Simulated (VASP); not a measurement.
Set up this calculation in VASP 6.6.1, as the native input.

- Task: single point
- Functional: PBE
- Potentials or basis: VASP PAW PBE potentials, release 64 (Sc_sv, Ge_d)
- Cutoff: 520 eV
- k mesh: 4 × 4 × 4
- Occupations: gaussian, width 0.1 eV
- Spin: no spin polarisation
- Dipole correction: no
- Further INCAR settings: ALGO = Normal; EDIFF = 1e-06; NBANDS = 78

The structure of ScGe4 lies in POSCAR:

```
ScGe4
1.0
    5.9995911468      0.0000000000      0.0000000000
    0.0000000000      5.9995911468      0.0000000000
    0.0000000000      0.0000000000      5.7946635892
Sc Ge
2 8
Direct
    0.0000000000      0.0000000000      0.2500000000
    0.0000000000      0.0000000000      0.7500000000
    0.2871185111      0.7120614078      0.9999746581
    0.7128814889      0.7120614078      0.4999746581
    0.7120614078      0.7128814889      0.0000253419
    0.2879385922      0.2871185111      0.0000253419
    0.7120614078      0.2871185111      0.5000253419
    0.2871185111      0.2879385922      0.4999746581
    0.2879385922      0.7128814889      0.5000253419
    0.7128814889      0.2879385922      0.9999746581
```

The cell was generated, and may not be a known phase.

One way to write it, as run:

INCAR

```
SYSTEM = ScGe4
ALGO = Normal
EDIFF = 1E-6
ENCUT = 520
GGA = PE
ISIF = 2
ISMEAR = 0
LASPH = .True.
LCHARG = .False.
LREAL = .False.
LWAVE = .False.
NBANDS = 78
NELM = 100
PREC = Accurate
SIGMA = 0.1
```

KPOINTS

```
k-points
0
Gamma
  4 4 4
  0 0 0
```

Potentials or basis: VASP PAW PBE potentials, release 64 (Sc_sv, Ge_d).

Command:

```sh
$ cat potpaw_PBE.64/Sc_sv/POTCAR potpaw_PBE.64/Ge_d/POTCAR > POTCAR
$ mpirun -np 1 vasp_std > vasp.out
```

Results of the run:

The pressure is 0.3 GPa. The largest force is 0.014 eV/Å and the band gap on the k mesh is zero (bands 67 and 68 overlap by 2.24 eV).

It took 5 min on 1 thread of Intel(R) Xeon(R) Platinum 8259CL CPU @ 2.50GHz (Skylake/Cascade Lake), with other jobs on the host, peak memory 0.45 GiB.
